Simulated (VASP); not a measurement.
# Ni (Im-3m) in VASP: further runs

Aim: see how the results for Ni move with the level of theory and the settings. Levels: PBEsol, PBEsol+U. Tasks: elastic constants, single point, density of states.

All numbers are computed with VASP 6.6.1; they aren't measurements. Logs are shortened: lines on timing, memory, paths and dates and some standing lists are left out, and cuts for length are marked.

### Step 1. The cell of the first run

The structure is cubic, space group Im-3m (No. 229). Conventional cell: a = 2.767 Å, b = 2.767 Å, c = 2.767 Å, α = 90.00°, β = 90.00°, γ = 90.00°. Ni (site symmetry m-3m) has 14 Ni at 2.40 to 2.77 Å within 3.2 Å.

### Step 2. Elastic constants, PBEsol, collinear spin, ferromagnetic start

Contents of INCAR:

```
ALGO = Fast
EDIFF = 1E-8
ENCUT = 600
GGA = PS
IBRION = 6
ISIF = 3
ISMEAR = -1
ISPIN = 2
LASPH = True
LCHARG = True
LMAXMIX = 4
LORBIT = 11
LREAL = False
LWAVE = False
MAGMOM = 1
NBANDS = 15
NELM = 150
NFREE = 2
NSW = 1
POTIM = 0.015
PREC = Accurate
SIGMA = 0.05
```

Contents of KPOINTS:

```
k-points
0
Gamma
  10 10 10
```

Contents of POSCAR:

```
Ni
1.0
   -1.3837154700      1.3837154700      1.3837154700
    1.3837154700     -1.3837154700      1.3837154700
    1.3837154700      1.3837154700     -1.3837154700
Ni
1
Direct
    0.0000000000      0.0000000000      0.0000000000
```

Potentials or basis: VASP PAW PBE potentials, release 64 (Ni).

Command:

```
cat potpaw_PBE.64/Ni/POTCAR > POTCAR
mpirun -np 1 vasp_std > vasp.out
```

OUTCAR:

```text
EDIFF = 1E-8
   ENCUT = 600
   GGA = PS
   IBRION = 6
   ISIF = 3
   ISMEAR = -1
   ISPIN = 2
   LASPH = True
   LORBIT = 11
   LREAL = False
   NELM = 150
   NFREE = 2
   NSW = 1
   POTIM = 0.015
   PREC = Accurate

 ion  position               nearest neighbor table
   1  0.000  0.000  0.000-

  LATTYP: Found a body centered cubic cell.
 ALAT       =     2.7674309400

  Lattice vectors:

 A1 = (  -1.3837154700,   1.3837154700,   1.3837154700)
 A2 = (   1.3837154700,  -1.3837154700,   1.3837154700)
 A3 = (   1.3837154700,   1.3837154700,  -1.3837154700)

Analysis of symmetry for initial positions (statically):
=====================================================================
 Subroutine PRICEL returns:
 Original cell was already a primitive cell.

 Routine SETGRP: Setting up the symmetry group for a
 body centered cubic supercell.

 Subroutine GETGRP returns: Found 48 space group operations
 (whereof 48 operations were pure point group operations)
 out of a pool of 48 trial point group operations.

The static configuration has the point symmetry O_h .

Analysis of symmetry for dynamics (positions and initial velocities):
=====================================================================
 Subroutine PRICEL returns:
 Original cell was already a primitive cell.

 Routine SETGRP: Setting up the symmetry group for a
 body centered cubic supercell.

 Subroutine GETGRP returns: Found 48 space group operations
 (whereof 48 operations were pure point group operations)
 out of a pool of 48 trial point group operations.

The dynamic configuration has the point symmetry O_h .

Analysis of structural, dynamic, and magnetic symmetry:
=====================================================================
 Subroutine PRICEL returns:
 Original cell was already a primitive cell.

 Routine SETGRP: Setting up the symmetry group for a
 body centered cubic supercell.

 Subroutine GETGRP returns: Found 48 space group operations
 (whereof 48 operations were pure point group operations)
 out of a pool of 48 trial point group operations.

The overall configuration has the point symmetry O_h .

 Subroutine INISYM returns: Found 48 space group operations
 (whereof 48 operations are pure point group operations),
 and found     1 'primitive' translations

----------------------------------------------------------------------------------------

                                     Primitive cell

  volume of cell :      10.5974

  direct lattice vectors                    reciprocal lattice vectors
    -1.383715470  1.383715470  1.383715470     0.000000000  0.361345964  0.361345964
     1.383715470 -1.383715470  1.383715470     0.361345964  0.000000000  0.361345964
     1.383715470  1.383715470 -1.383715470     0.361345964  0.361345964  0.000000000

  length of vectors
     2.396665497  2.396665497  2.396665497     0.511020363  0.511020363  0.511020363

  position of ions in fractional coordinates (direct lattice)
     0.000000000  0.000000000  0.000000000

  ion indices of the primitive-cell ions
   primitive index   ion index
                 1           1

----------------------------------------------------------------------------------------

 KPOINTS: k-points

Automatic generation of k-mesh.
 Grid dimensions read from file:
 generate k-points for:   10   10   10

 Generating k-lattice:

  Cartesian coordinates                     Fractional coordinates (reciprocal lattice)
     0.000000000  0.036134596  0.036134596     0.100000000  0.000000000  0.000000000
     0.036134596  0.000000000  0.036134596     0.000000000  0.100000000  0.000000000
     0.036134596  0.036134596  0.000000000     0.000000000  0.000000000  0.100000000

  Length of vectors
     0.051102036  0.051102036  0.051102036

  Shift w.r.t. Gamma in fractional coordinates (k-lattice)
     0.000000000  0.000000000  0.000000000

 Subroutine IBZKPT returns following result:
 ===========================================

 Found     47 irreducible k-points:

 Following reciprocal coordinates:
            Coordinates               Weight
  0.000000  0.000000  0.000000      1.000000
  0.100000  0.000000  0.000000     12.000000
  0.200000  0.000000  0.000000     12.000000
  0.300000  0.000000  0.000000     12.000000
  0.400000  0.000000  0.000000     12.000000
[... 57 lines left out ...]
     AMIX     =   0.40;   BMIX     =  1.00
     AMIX_MAG =   1.60;   BMIX_MAG =  1.00
  volume/ion in A,a.u.               =      10.60        71.51
  Fermi-wavevector in a.u.,A,eV,Ry     =   1.605738  3.034405 35.081190  2.578395
  Thomas-Fermi vector in A             =   2.702037
   LORBIT       =     11    0 simple, 1 ext, 2 COOP (PROOUT), +10 PAW based schemes
   GGA     = PS    functional components
   LHFCALC =     F    Hartree Fock is set to
   AEXX    =    0.0000 exact exchange contribution
   IVDW    =     0    specifies the selected vdW correction
   LEPSILON=     F    determine dielectric tensor
[... 56 lines left out ...]

 E-fermi :   9.4125     XC(G=0): -13.5857

 val. band max:        9.4054544674   @ k =  -0.3000   0.4000   0.2000
 cond. band min:       9.4153804862   @ k =   0.5000   0.5000   0.4000
 fundamental gap:      0.0099260188
 Fermi energy:         9.4125111792

 spin component 1

 k-point     1 :       0.0000    0.0000    0.0000
  band No.  band energies     occupation
      1       0.3222      1.00000
      2       7.1666      1.00000
      3       7.1666      1.00000
      4       7.1666      1.00000
      5       8.6299      1.00000
      6       8.6299      1.00000
      7      36.1354      0.00000
      8      36.1354      0.00000
      9      36.1355      0.00000
     10      41.2066      0.00000
     11      41.2066      0.00000
     12      42.4469      0.00000
     13      42.4471      0.00000
     14      42.4496      0.00000
[... 403 lines left out ...]
      4       8.1503      1.00000
      5       8.5714      1.00000
      6       9.0339      0.99949
      7      23.1695      0.00000
      8      29.7111      0.00000
      9      29.9186      0.00000
     10      36.7815      0.00000
     11      37.3660      0.00000
     12      40.2429      0.00000
     13      50.4103      0.00000
     14      50.6239      0.00000
     15      53.8286      0.00000

 [... further k-points ...]

 spin component 2

 k-point     1 :       0.0000    0.0000    0.0000
  band No.  band energies     occupation
      1       0.3190      1.00000
      2       7.6589      1.00000
      3       7.6589      1.00000
      4       7.6589      1.00000
      5       8.9946      0.99977
      6       8.9946      0.99977
      7      36.0752      0.00000
      8      36.0752      0.00000
      9      36.0753      0.00000
     10      41.1683      0.00000
     11      41.1683      0.00000
     12      42.5740      0.00000
     13      42.5740      0.00000
     14      42.5769      0.00000
[... 443 lines left out ...]
  FREE ENERGIE OF THE ION-ELECTRON SYSTEM (eV)
  ---------------------------------------------------
  free  energy   TOTEN  =        -6.0361292340 eV

  energy  without entropy=       -6.0198687843  energy(sigma->0) =       -6.02799901

 INTERNAL STRAIN TENSORS FROM STRAINED CELLS
 ============================================

 INTERNAL STRAIN TENSOR FOR ION    1 for displacements in x,y,z  (eV/Angst):
          X           Y           Z          XY          YZ          ZX
  --------------------------------------------------------------------------------
  x    -0.00000    -0.00000    -0.00000    -0.00000     0.00000     0.00000
  y    -0.00000    -0.00000    -0.00000     0.00000     0.00000     0.00000
  z    -0.00000    -0.00000     0.00000     0.00000     0.00000    -0.00000

 INTERNAL STRAIN TENSORS FROM DISPLACED ATOMS
 ============================================

 INTERNAL STRAIN TENSOR FOR ION    1 for displacements in x,y,z  (eV/Angst):
          X           Y           Z          XY          YZ          ZX
  --------------------------------------------------------------------------------
  x     0.00000     0.00000     0.00000     0.00000     0.00000     0.00000
  y     0.00000     0.00000     0.00000     0.00000     0.00000     0.00000
  z     0.00000     0.00000     0.00000     0.00000     0.00000     0.00000

 Eigenvectors and eigenvalues of the dynamical matrix
 ----------------------------------------------------

   1 f  =    0.000000 THz     0.000000 2PiTHz    0.000000 cm-1     0.000000 meV
             X         Y         Z           dx          dy          dz
      0.000000  0.000000  0.000000     0.249878   -0.968277    0.000000

   2 f  =    0.000000 THz     0.000000 2PiTHz    0.000000 cm-1     0.000000 meV
             X         Y         Z           dx          dy          dz
      0.000000  0.000000  0.000000    -0.968277   -0.249878    0.000000

   3 f  =    0.000000 THz     0.000000 2PiTHz    0.000000 cm-1     0.000000 meV
             X         Y         Z           dx          dy          dz
      0.000000  0.000000  0.000000     0.000000    0.000000    1.000000

--------------------------------------------------------------------------------------------------------

 ELASTIC MODULI CONTR FROM IONIC RELAXATION (kBar)
 Direction    XX          YY          ZZ          XY          YZ          ZX
 --------------------------------------------------------------------------------
 XX           0.0000      0.0000      0.0000      0.0000      0.0000      0.0000
 YY           0.0000      0.0000      0.0000      0.0000      0.0000      0.0000
 ZZ           0.0000      0.0000      0.0000      0.0000      0.0000      0.0000
 XY           0.0000      0.0000      0.0000      0.0000      0.0000      0.0000
 YZ           0.0000      0.0000      0.0000      0.0000      0.0000      0.0000
 ZX           0.0000      0.0000      0.0000      0.0000      0.0000      0.0000
 --------------------------------------------------------------------------------

 TOTAL ELASTIC MODULI (kBar)
 Direction    XX          YY          ZZ          XY          YZ          ZX
 --------------------------------------------------------------------------------
 XX        1316.1436   2127.7497   2127.7497      0.0000     -0.0000     -0.0000
 YY        2127.7497   1316.1436   2127.7497      0.0000      0.0000      0.0000
 ZZ        2127.7497   2127.7497   1316.1436     -0.0000      0.0000      0.0000
 XY           0.0000      0.0000     -0.0000   1554.9475      0.0000      0.0000
 YZ          -0.0000      0.0000      0.0000      0.0000   1554.9475      0.0000
 ZX          -0.0000      0.0000      0.0000      0.0000      0.0000   1554.9475
 --------------------------------------------------------------------------------

 total charge

# of ion       s       p       d       tot
------------------------------------------
    1        0.504   0.514   8.348   9.367

 magnetization (x)

# of ion       s       p       d       tot
------------------------------------------
    1       -0.005  -0.014   0.434   0.415
```

It took 11 min on 1 thread of Intel Xeon 6455B, shared host; peak memory 0.28 GiB.

Results:

* Net moment: 0.41 μB per cell
* Site moments: Ni +0.41 μB
* Valence electrons inside the program's atomic spheres: Ni 9.37
* Elastic constants C11, C12, C44: 128, 209, 155 GPa
* Voigt bulk modulus: 182 GPa

Elastic tensor in Voigt notation (GPa, in the Cartesian axes of the cell as first typed):
```
128 209 209   0   0   0
209 128 209   0   0   0
209 209 128   0   0   0
  0   0   0 155   0   0
  0   0   0   0 155   0
  0   0   0   0   0 155
```

Clamped-ion elastic tensor (GPa):
```
128 209 209   0   0   0
209 128 209   0   0   0
209 209 128   0   0   0
  0   0   0 155   0   0
  0   0   0   0 155   0
  0   0   0   0   0 155
```

Pressure term: the cell is under a tension of 3.3 GPa (a pressure of −3.3 GPa), the mean of the first three numbers on the first "in kB" line of OUTCAR. By convention, VASP's IBRION = 6 tables give the curvature of the energy in logarithmic strain, while the moduli and stability follow from the slopes of stress against strain. In a stressed cell the two differ by the pressure in the nine constants of the upper-left block (C11, C12, …, C33). So 3.3 GPa was taken from those nine, and the others, such as C44, are unchanged. That makes C11 128 GPa in place of 132, and the Voigt bulk modulus 182 GPa in place of 186. The table in the OUTCAR excerpt is as VASP printed it.

Caveat: the cell is under stress, which shifts elastic constants; the elastic tensor has a negative eigenvalue, so either the cell is unstable as it stands or the mesh is too thin; the PAW data sets were made with another functional, which shifts forces and pressure a little.

### Step 3. Single point, PBEsol+U, collinear spin, ferromagnetic start

Contents of INCAR:

```
  PREC = Accurate
  ENCUT = 600
  EDIFF = 1E-6
  ISMEAR = -1
  SIGMA = 0.05
  LREAL = F
  LASPH = T
  NELM = 200
  ALGO = Normal
  ISIF = 2
  LWAVE = F
  LCHARG = F
  ISPIN = 2
  MAGMOM = 1
  LORBIT = 11
  LMAXMIX = 4
  LDAU = T
  LDAUTYPE = 2
  LDAUL = 2
  LDAUU = 8
  LDAUJ = 0
  LDAUPRINT = 1
  GGA = PS
  NBANDS = 15
  GGA_COMPAT = F
```

Contents of KPOINTS:

```
regular mesh
0
Gamma
  13 13 13
```

POSCAR is that of step 2.

Potentials or basis: VASP PAW PBE potentials, release 64 (Ni).

Command:

```
cat potpaw_PBE.64/Ni/POTCAR > POTCAR
mpirun -np 1 vasp_std > vasp.out
```

Run time: 27 s. Hardware: 1 thread of Intel Xeon 6975P-C, shared host; peak memory 0.15 GiB.

The run converged. Its results:

```yaml
Free_energy: -1.4701 eV
Pressure: -20.9 GPa
Net_moment: 0.65 μB per cell
Site_moments: Ni +0.69 μB
Valence_electrons_inside_the_program's_atomic_spheres: Ni 9.57
```

Levels at points of the mesh, in eV from the Fermi level:
Spin up:
```tsv
k point	band 3	band 4	band 5	band 6	band 7	band 8
(0.00, 0.00, 0.00)	-4.35	-4.35	-2.61	-2.61	27.81	27.81
```
Spin down:
```tsv
k point	band 2	band 3	band 4	band 5	band 6	band 7	band 8	band 9
(0.00, 0.00, 0.00)	-2.13	-2.13	-1.41	-1.41	-1.41	27.55	27.55	27.55
```

Eigenvalues of the final occupation matrices:
```
    site  spin  trace               eigenvalues
site 1 d     1   4.75  0.95 0.95 0.95 0.95 0.95
site 1 d     2   3.99  0.70 0.70 0.70 0.95 0.95
```

Caveat: the PAW data sets were made with another functional, which shifts forces and pressure a little; the U is typed as a test and isn't derived for this compound. The state reached can hang on the start; a lower one may exist.

### Step 4. Density of states, PBEsol+U, collinear spin, ferromagnetic start

POSCAR is that of step 3.

Contents of INCAR.step1:

```
SYSTEM = Ni
  PREC = Accurate
  ENCUT = 520
  EDIFF = 1E-6
  ISMEAR = -1
  SIGMA = 0.05
  LREAL = .FALSE.
  LASPH = .TRUE.
  NELM = 200
  ALGO = Normal
  ISIF = 2
  LWAVE = .FALSE.
  LCHARG = .TRUE.
  ISPIN = 2
  MAGMOM = 1
  LMAXMIX = 4
  LDAU = .TRUE.
  LDAUTYPE = 2
  LDAUL = 2
  LDAUU = 6
  LDAUJ = 0
  LDAUPRINT = 1
  GGA = PS
  NBANDS = 15
  GGA_COMPAT = .FALSE.
  NEDOS = 2001
  LORBIT = 11
```

Contents of KPOINTS.step1:

```
regular mesh
0
G
  13 13 13
  0 0 0
```

Contents of INCAR.step2:

```
SYSTEM = Ni
  PREC = Accurate
  ENCUT = 520
  EDIFF = 1E-6
  ISMEAR = -5
  SIGMA = 0.05
  LREAL = .FALSE.
  LASPH = .TRUE.
  NELM = 200
  ALGO = Normal
  ISIF = 2
  LWAVE = .FALSE.
  LCHARG = .FALSE.
  ISPIN = 2
  MAGMOM = 1
  LORBIT = 11
  LMAXMIX = 4
  LDAU = .TRUE.
  LDAUTYPE = 2
  LDAUL = 2
  LDAUU = 6
  LDAUJ = 0
  LDAUPRINT = 1
  GGA = PS
  NBANDS = 15
  NEDOS = 1001
  ICHARG = 11
  GGA_COMPAT = .FALSE.
```

Contents of KPOINTS.step2:

```
regular mesh
0
G
  20 20 20
  0 0 0
```

Command:

```
cat potpaw_PBE.64/Ni/POTCAR > POTCAR
cp INCAR.step1 INCAR
cp KPOINTS.step1 KPOINTS
mpirun -np 1 vasp_std > vasp.out
cp INCAR.step2 INCAR
cp KPOINTS.step2 KPOINTS
mpirun -np 1 vasp_std > vasp.out
```

Wall time 56 s (1 thread of Intel Xeon 6975P-C, shared host); peak memory 0.22 GiB.

The run converged. Its results:

| Quantity | Value |
| --- | --- |
| Net moment | 0.65 μB per cell |
| Site moments | Ni +0.69 μB |
| Valence electrons inside the program's atomic spheres | Ni 9.51 |

Levels at points of the mesh, in eV from the Fermi level:
Spin up:
```csv
k point,band 2,band 3,band 4,band 5,band 6,band 7,band 8,band 9
"(0.00, 0.00, 0.00)",-3.71,-3.71,-3.71,-2.02,-2.02,27.58,27.58,27.58
"(0.50, 0.00, 0.00)",-4.68,-2.15,-1.88,-1.30,1.10,6.51,20.20,21.29
"(0.50, 0.50, 0.50)",-5.49,-1.53,-1.53,-1.53,10.80,10.80,10.80,14.42
```
Spin down:
```
           k point  band 1  band 2  band 3  band 4  band 5  band 6  band 7  band 8  band 9  band 10
(0.00, 0.00, 0.00)   -8.31   -1.51   -1.51   -1.38   -1.38   -1.38   27.36   27.36   27.36    30.26
(0.50, 0.00, 0.00)   -4.60   -2.45   -1.34   -0.96    0.98    1.17    7.48   20.03   21.37    23.85
(0.50, 0.50, 0.50)   -5.17   -5.17    0.92    0.92    0.92   10.78   10.78   10.78   14.51    14.51
```

Eigenvalues of the final occupation matrices:
```csv
site,spin,trace,eigenvalues
site 1 d,1,4.69,0.94 0.94 0.94 0.94 0.94
site 1 d,2,3.95,0.69 0.69 0.69 0.93 0.93
```

Caveat: the PAW data sets were made with another functional, which shifts forces and pressure a little; the U is typed as a test and isn't derived for this compound; tetrahedron occupations give inexact forces and stress in metals.

### Step 5. Density of states, PBEsol+U, collinear spin, ferromagnetic start

POSCAR is that of step 4.

Contents of INCAR.step1:

```
SYSTEM = Ni
ALGO = Fast
EDIFF = 1E-6
ENCUT = 520
GGA = PS
ISIF = 2
ISMEAR = 1
ISPIN = 2
LASPH = .TRUE.
LCHARG = .TRUE.
LDAU = .TRUE.
LDAUJ = 0
LDAUL = 2
LDAUPRINT = 1
LDAUTYPE = 2
LDAUU = 1
LMAXMIX = 4
LREAL = .FALSE.
LWAVE = .FALSE.
MAGMOM = 1
NBANDS = 15
NELM = 150
PREC = Accurate
SIGMA = 0.025
```

Contents of KPOINTS.step1:

```
k-points
0
G
  13 13 13
  0 0 0
```

Contents of INCAR.step2:

```
SYSTEM = Ni
ALGO = Fast
EDIFF = 1E-6
ENCUT = 520
GGA = PS
ICHARG = 11
ISIF = 2
ISMEAR = -5
ISPIN = 2
LASPH = .TRUE.
LCHARG = .FALSE.
LDAU = .TRUE.
LDAUJ = 0
LDAUL = 2
LDAUPRINT = 1
LDAUTYPE = 2
LDAUU = 1
LMAXMIX = 4
LORBIT = 11
LREAL = .FALSE.
LWAVE = .FALSE.
MAGMOM = 1
NEDOS = 2001
NELM = 150
PREC = Accurate
SIGMA = 0.025
```

Contents of KPOINTS.step2:

```
k-points
0
G
  20 20 20
  0 0 0
```

Command:

```
cat potpaw_PBE.64/Ni/POTCAR > POTCAR
cp INCAR.step1 INCAR
cp KPOINTS.step1 KPOINTS
mpirun -np 1 vasp_std > vasp.out
cp INCAR.step2 INCAR
cp KPOINTS.step2 KPOINTS
mpirun -np 1 vasp_std > vasp.out
```

It took 30 s on 1 thread of Intel Xeon 6975P-C (Granite Rapids), shared host; peak memory 0.18 GiB.

Results (log left out):

| Item | Value |
| --- | --- |
| Net moment | 0.58 μB per cell |
| Site moments | Ni +0.57 μB |
| Valence electrons inside the program's atomic spheres | Ni 9.39 |

Levels at points of the mesh, in eV from the Fermi level:
Spin up:
```csv
k point,band 1,band 2,band 3,band 4,band 5,band 6,band 7,band 8,band 9,band 10
"(0.00, 0.00, 0.00)",-8.96,-2.53,-2.53,-2.53,-1.01,-1.01,26.86,26.86,26.86,31.62
"(0.50, 0.00, 0.00)",-4.87,-3.48,-1.10,-0.85,-0.18,0.36,6.68,19.47,20.53,23.83
"(0.50, 0.50, 0.50)",-4.47,-4.47,-0.41,-0.41,-0.41,10.05,10.05,10.05,15.74,15.74
```
Spin down:
```tsv
k point	band 1	band 2	band 3	band 4	band 5	band 6	band 7	band 8	band 9	band 10
(0.00, 0.00, 0.00)	-8.97	-1.64	-1.64	-1.64	-0.47	-0.47	26.77	26.77	26.77	31.60
(0.50, 0.00, 0.00)	-4.39	-2.67	-0.44	-0.30	0.33	0.81	7.12	19.41	20.64	24.20
(0.50, 0.50, 0.50)	-4.10	-4.10	0.57	0.57	0.57	10.09	10.09	10.09	15.90	15.90
```

Eigenvalues of the final occupation matrices:
```
    site  spin  trace               eigenvalues
site 1 d     1   4.51  0.90 0.90 0.90 0.91 0.91
site 1 d     2   3.90  0.73 0.73 0.73 0.86 0.86
```

Caveat: the PAW data sets were made with another functional, which shifts forces and pressure a little; the U is typed as a test and isn't derived for this compound; tetrahedron occupations give inexact forces and stress in metals. The state reached can hang on the start; a lower one may exist.

### Step 6. Summary

```tsv
task	level	U	k mesh	cutoff (eV)	smearing	ions in elastic constants	k mesh for the DOS	occupations for the DOS	moment (μB)
elastic constants	PBEsol	-	10 × 10 × 10	600	fermi-dirac 0.05 eV	relaxed	-	-	0.41
single point	PBEsol+U	Ni d U = 8.0 eV	13 × 13 × 13	600	fermi-dirac 0.05 eV	-	-	-	0.65
density of states	PBEsol+U	Ni d U = 6.0 eV	13 × 13 × 13	520	fermi-dirac 0.05 eV	-	20 × 20 × 20	tetrahedron	0.65
density of states	PBEsol+U	Ni d U = 1.0 eV	13 × 13 × 13	520	methfessel-paxton 0.025 eV	-	20 × 20 × 20	tetrahedron	0.58
```

Alike in all rows: potentials or basis VASP PAW PBE potentials, release 64 (Ni); spin collinear, ferromagnetic start; cell as given.

Caveats: the PAW data sets were made with another functional, which shifts forces and pressure a little; the U is typed as a test and isn't derived for this compound (some runs); tetrahedron occupations give inexact forces and stress in metals (some runs); the cell is under stress, which shifts elastic constants (some runs); the elastic tensor has a negative eigenvalue, so either the cell is unstable as it stands or the mesh is too thin (some runs).

Absolute energies hang on the potentials; compare differences alone.
